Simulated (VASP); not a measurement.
# Li2S (Fm-3m) in VASP: single point with PBEsol

Aim: the single point of Li2S with PBEsol.

Everything below comes from runs of VASP 6.6.1. Logs are shortened: lines on timing, memory, paths and dates and some standing lists are left out, and cuts for length are marked.

## (1) The cell of the first run

Symmetry: Fm-3m, No. 225, cubic system. Conventional cell: a = 5.655 Å, b = 5.655 Å, c = 5.655 Å, α = 90.00°, β = 90.00°, γ = 90.00°. Li (site symmetry -43m) has 4 S at 2.45 Å and 6 Li at 2.83 Å within 3.2 Å. Within 3.2 Å of S (site symmetry m-3m) lie 8 Li at 2.45 Å.

## (2) Single point, PBEsol

File INCAR:

```
  ALGO = Normal
  EDIFF = 1E-6
  ENCUT = 750
  GGA = PS
  GGA_COMPAT = False
  ISIF = 2
  ISMEAR = 0
  LASPH = True
  LCHARG = True
  LELF = True
  LREAL = False
  LVHAR = True
  LWAVE = False
  NBANDS = 13
  NELM = 120
  PREC = Accurate
  SIGMA = 0.02
```

File KPOINTS:

```
k-points
0
Gamma
  8 8 8
```

File POSCAR:

```
Li2S
1.0
    0.0000000000      2.8276120338      2.8276120338
    2.8276120338      0.0000000000      2.8276120338
    2.8276120338      2.8276120338      0.0000000000
Li S
2 1
Direct
    0.7500000000      0.7500000000      0.7500000000
    0.2500000000      0.2500000000      0.2500000000
    0.0000000000      0.0000000000      0.0000000000
```

Potentials or basis: VASP PAW PBE potentials, release 64 (Li_sv, S).

Run with:

```console
> cat potpaw_PBE.64/Li_sv/POTCAR potpaw_PBE.64/S/POTCAR > POTCAR
> mpirun -np 1 vasp_std > vasp.out
```

OUTCAR:

```text
EDIFF = 1E-6
   ENCUT = 750
   GGA = PS
   ISIF = 2
   ISMEAR = 0
   LASPH = True
   LREAL = False
   NELM = 120
   PREC = Accurate

 ion  position               nearest neighbor table
   1  0.750  0.750  0.750-   3 2.45   3 2.45   3 2.45   3 2.45
   2  0.250  0.250  0.250-   3 2.45   3 2.45   3 2.45   3 2.45
   3  0.000  0.000  0.000-   1 2.45   2 2.45   1 2.45   1 2.45   1 2.45   2 2.45   2 2.45   2 2.45

  LATTYP: Found a face centered cubic cell.
 ALAT       =     5.6552240676

  Lattice vectors:

 A1 = (   0.0000000000,   2.8276120338,   2.8276120338)
 A2 = (   2.8276120338,   0.0000000000,   2.8276120338)
 A3 = (   2.8276120338,   2.8276120338,   0.0000000000)

Analysis of symmetry for initial positions (statically):
=====================================================================
 Subroutine PRICEL returns:
 Original cell was already a primitive cell.

 Routine SETGRP: Setting up the symmetry group for a
 face centered cubic supercell.

 Subroutine GETGRP returns: Found 48 space group operations
 (whereof 48 operations were pure point group operations)
 out of a pool of 48 trial point group operations.

The static configuration has the point symmetry O_h .

Analysis of symmetry for dynamics (positions and initial velocities):
=====================================================================
 Subroutine PRICEL returns:
 Original cell was already a primitive cell.

 Routine SETGRP: Setting up the symmetry group for a
 face centered cubic supercell.

 Subroutine GETGRP returns: Found 48 space group operations
 (whereof 48 operations were pure point group operations)
 out of a pool of 48 trial point group operations.

The dynamic configuration has the point symmetry O_h .

 Subroutine INISYM returns: Found 48 space group operations
 (whereof 48 operations are pure point group operations),
 and found     1 'primitive' translations

----------------------------------------------------------------------------------------

                                     Primitive cell

  volume of cell :      45.2157

  direct lattice vectors                    reciprocal lattice vectors
     0.000000000  2.827612034  2.827612034    -0.176827653  0.176827653  0.176827653
     2.827612034  0.000000000  2.827612034     0.176827653 -0.176827653  0.176827653
     2.827612034  2.827612034  0.000000000     0.176827653  0.176827653 -0.176827653

  length of vectors
     3.998847287  3.998847287  3.998847287     0.306274479  0.306274479  0.306274479

  position of ions in fractional coordinates (direct lattice)
     0.750000000  0.750000000  0.750000000
     0.250000000  0.250000000  0.250000000
     0.000000000  0.000000000  0.000000000

  ion indices of the primitive-cell ions
   primitive index   ion index
                 1           1
                 2           2
                 3           3

----------------------------------------------------------------------------------------

 KPOINTS: k-points

Automatic generation of k-mesh.
 Grid dimensions read from file:
 generate k-points for:    8    8    8

 Generating k-lattice:

  Cartesian coordinates                     Fractional coordinates (reciprocal lattice)
    -0.022103457  0.022103457  0.022103457     0.125000000  0.000000000  0.000000000
     0.022103457 -0.022103457  0.022103457     0.000000000  0.125000000  0.000000000
     0.022103457  0.022103457 -0.022103457     0.000000000  0.000000000  0.125000000

  Length of vectors
     0.038284310  0.038284310  0.038284310

  Shift w.r.t. Gamma in fractional coordinates (k-lattice)
     0.000000000  0.000000000  0.000000000

 Subroutine IBZKPT returns following result:
 ===========================================

 Found     29 irreducible k-points:

 Following reciprocal coordinates:
            Coordinates               Weight
  0.000000  0.000000  0.000000      1.000000
  0.125000  0.000000  0.000000      8.000000
  0.250000  0.000000  0.000000      8.000000
  0.375000  0.000000  0.000000      8.000000
  0.500000  0.000000  0.000000      4.000000
  0.125000  0.125000  0.000000      6.000000
[... 16 lines left out ...]
  0.500000  0.250000  0.125000     48.000000
 -0.375000  0.250000  0.125000     24.000000
 [... further k-points ...]
   k-points           NKPTS =     29   k-points in BZ     NKDIM =     29   number of bands    NBANDS=     13
   number of dos      NEDOS =    301   number of ions     NIONS =      3
   total plane-waves  NPLWV =  46656
   dimension x,y,z NGX =    36 NGY =   36 NGZ =   36
   dimension x,y,z NGXF=    72 NGYF=   72 NGZF=   72
   ions per type =               2   1
   NGX,Y,Z   is equivalent  to a cutoff of  14.97, 14.97, 14.97 a.u.
   NGXF,Y,Z  is equivalent  to a cutoff of  29.93, 29.93, 29.93 a.u.
 SYSTEM =  unknown system
   PREC   = accura    normal or accurate (medium, high low for compatibility)
   ISTART =      0    job   : 0-new  1-cont  2-samecut
   ICHARG =      2    charge: 1-file 2-atom 10-const
   ISPIN  =      1    spin polarized calculation?
   LNONCOLLINEAR =      F non collinear calculations
   LSORBIT =      F    spin-orbit coupling
   LASPH  =      T    aspherical Exc in radial PAW
   ENCUT  =  750.0 eV  55.12 Ry    7.42 a.u.   8.93  8.93  8.93*2*pi/ulx,y,z
   NELM   =    120;   NELMIN=  2; NELMDL= -5     # of ELM steps
   EDIFF  = 0.1E-05   stopping-criterion for ELM
   LREAL  =      F    real-space projection
   EDIFFG = 0.1E-04   stopping-criterion for IOM
   NSW    =      0    number of steps for IOM
   IBRION =     -1    ionic relax: 0-MD 1-quasi-New 2-CG
   NFREE  =      0    steps in history (QN), initial steepest desc. (CG)
   ISIF   =      2    stress and relaxation
   ISYM   =      2    0-nonsym 1-usesym 2-fastsym
   POTIM  = 0.5000    time-step for ionic-motion
   TEBEG  =    0.0;   TEEND  =   0.0 temperature during run
   PSTRESS=    0.0 pullay stress
   NELECT =      12.0000    total number of electrons
   NUPDOWN=      -1.0000    fix difference up-down
   EMIN   =  10.00;   EMAX   =-10.00  energy-range for DOS
   EFERMI =   0.00;   METHOD = LEGACY
   ISMEAR =     0;   SIGMA  =   0.02  broadening in eV -4-tet -1-fermi 0-gaus
   EFERMI_NEDOS =   21; number of points for ismear=-14 and -15
   IALGO  =     38    algorithm
   IMIX   =      4    mixing-type and parameters
     AMIX     =   0.40;   BMIX     =  1.00
     AMIX_MAG =   1.60;   BMIX_MAG =  1.00
  volume/ion in A,a.u.               =      15.07       101.71
  Fermi-wavevector in a.u.,A,eV,Ry     =   1.052056  1.988097 15.059218  1.106821
  Thomas-Fermi vector in A             =   2.187123
   LORBIT       =      0    0 simple, 1 ext, 2 COOP (PROOUT), +10 PAW based schemes
   GGA     = PS    functional components
   LHFCALC =     F    Hartree Fock is set to
   AEXX    =    0.0000 exact exchange contribution
   IVDW    =     0    specifies the selected vdW correction
   LEPSILON=     F    determine dielectric tensor
   LRPA    =     F    only Hartree local field effects (RPA)
 non-spin polarized calculation
 Gauss-broadening in eV      SIGMA  =   0.02
  energy-cutoff  :      750.00
  volume of cell :       45.22
 maximum number of plane-waves:      2148
   NGX = 17   NGY = 17   NGZ = 17

 number of electron      11.9999996 magnetization

 Free energy of the ion-electron system (eV)
  ---------------------------------------------------
  ext. energy  EPLUGINS =         0.00000000
  ---------------------------------------------------
  free energy    TOTEN  =       -12.37688450 eV

  energy without entropy =      -12.37688450  energy(sigma->0) =      -12.37688450

 E-fermi :   1.7298     XC(G=0):  -8.7259

 val. band max:        1.5523196319   @ k =   0.0000   0.0000   0.0000
 cond. band min:       4.7565562925   @ k =   0.5000   0.5000   0.0000
 fundamental gap:      3.2042366606
 Fermi energy:         1.7297541277

 k-point     1 :       0.0000    0.0000    0.0000
  band No.  band energies     occupation
      1     -41.8978      2.00000
      2     -41.8479      2.00000
      3      -9.5292      2.00000
      4       1.5523      2.00000
      5       1.5523      2.00000
      6       1.5523      2.00000
      7       5.7672      0.00000
      8       7.7108      0.00000
      9       7.7108      0.00000
     10       7.7109      0.00000
     11      12.7450      0.00000
     12      12.7450      0.00000
     13      13.9349      0.00000

 k-point     2 :       0.1250    0.0000    0.0000
  band No.  band energies     occupation
      1     -41.8958      2.00000
      2     -41.8497      2.00000
      3      -9.4697      2.00000
      4       0.9243      2.00000
      5       1.4597      2.00000
      6       1.4597      2.00000
      7       6.2084      0.00000
      8       7.9529      0.00000
      9       7.9529      0.00000
     10       8.0832      0.00000
     11      11.7384      0.00000
     12      11.7384      0.00000
     13      14.0908      0.00000

 k-point     3 :       0.2500    0.0000    0.0000
  band No.  band energies     occupation
      1     -41.8900      2.00000
      2     -41.8547      2.00000
      3      -9.3164      2.00000
      4      -0.2135      2.00000
      5       1.2602      2.00000
      6       1.2602      2.00000
      7       6.8861      0.00000
      8       8.2788      0.00000
      9       8.2788      0.00000
     10       8.9521      0.00000
     11      11.3694      0.00000
     12      11.3694      0.00000
     13      14.5669      0.00000
[... 305 lines left out ...]
 k-point    23 :       0.5000    0.2500    0.1250
  band No.  band energies     occupation
      1     -41.8794      2.00000
      2     -41.8641      2.00000
      3      -9.0613      2.00000
      4      -0.8991      2.00000
      5       0.2737      2.00000
      6       0.7574      2.00000
      7       7.1801      0.00000
      8       8.2950      0.00000
      9       9.5404      0.00000
     10       9.9786      0.00000
     11      11.5577      0.00000
     12      13.9879      0.00000
     13      15.4363      0.00000

 k-point    24 :      -0.3750    0.2500    0.1250
  band No.  band energies     occupation
      1     -41.8717      2.00000
      2     -41.8716      2.00000
      3      -8.9999      2.00000
      4      -1.1418      2.00000
      5       0.2552      2.00000
      6       0.6022      2.00000
      7       7.3074      0.00000
      8       8.1662      0.00000
      9       9.9022      0.00000
     10      10.5531      0.00000
     11      11.9216      0.00000
     12      13.2415      0.00000
     13      15.0467      0.00000

 [... further k-points ...]

------------------------ aborting loop because EDIFF is reached ----------------------------------------

  FORCE on cell =-STRESS in cart. coord.  units (eV):
  Direction    XX          YY          ZZ          XY          YZ          ZX
  --------------------------------------------------------------------------------------
  -------------------------------------------------------------------------------------
  Total       -0.0158339     -0.0158339     -0.0158339      0.0000000      0.0000000      0.0000000
  in kB       -0.5610596     -0.5610596     -0.5610596      0.0000000      0.0000000      0.0000000
  external PRESSURE =      -0.5610596 kB  Pullay stress =       0.0000000 kB

 VOLUME and BASIS-vectors are now :
 -----------------------------------------------------------------------------
  energy-cutoff  :      750.00
  volume of cell :       45.22
      direct lattice vectors                 reciprocal lattice vectors
     0.000000000  2.827612034  2.827612034    -0.176827653  0.176827653  0.176827653
     2.827612034  0.000000000  2.827612034     0.176827653 -0.176827653  0.176827653
     2.827612034  2.827612034  0.000000000     0.176827653  0.176827653 -0.176827653

 POSITION                                       TOTAL-FORCE (eV/Angst)
 -----------------------------------------------------------------------------------
      4.24142      4.24142      4.24142        -0.000000     -0.000000     -0.000000
      1.41381      1.41381      1.41381         0.000000      0.000000      0.000000
      0.00000      0.00000      0.00000         0.000000      0.000000      0.000000
 -----------------------------------------------------------------------------------
    total drift:                                0.000000      0.000000      0.000000

  FREE ENERGIE OF THE ION-ELECTRON SYSTEM (eV)
  ---------------------------------------------------
  free  energy   TOTEN  =       -12.3768844961 eV

  energy  without entropy=      -12.3768844961  energy(sigma->0) =      -12.37688450
```

It took 24 s on 1 thread of AMD EPYC 7R13 (Zen 3), shared host; peak memory 0.17 GiB.

Results:

```yaml
Free_energy: -12.3769 eV
Pressure: -0.1 GPa
Band_gap_on_the_k_mesh: 3.20 eV (least direct gap 4.21 eV)
```

Levels at points of the mesh, in eV from the valence-band top:
| k point | band 2 | band 3 | band 4 | band 5 | band 6 | band 7 | band 8 | band 9 | band 10 | band 11 |
| --- | --- | --- | --- | --- | --- | --- | --- | --- | --- | --- |
| (0.00, 0.00, 0.00) | -43.40 | -11.08 | 0.00 | 0.00 | 0.00 | 4.21 | 6.16 | 6.16 | 6.16 | 11.19 |
| (0.50, 0.00, 0.00) | -43.42 | -10.62 | -3.00 | -0.53 | -0.53 | 6.10 | 6.49 | 6.49 | 8.34 | 12.84 |
| (0.50, 0.50, 0.00) | -43.42 | -10.49 | -2.24 | -1.49 | -1.49 | 3.20 | 7.08 | 11.13 | 11.13 | 12.23 |

Caveat: the PAW data sets were made with another functional, which shifts forces and pressure a little. A k mesh can miss the band edges.
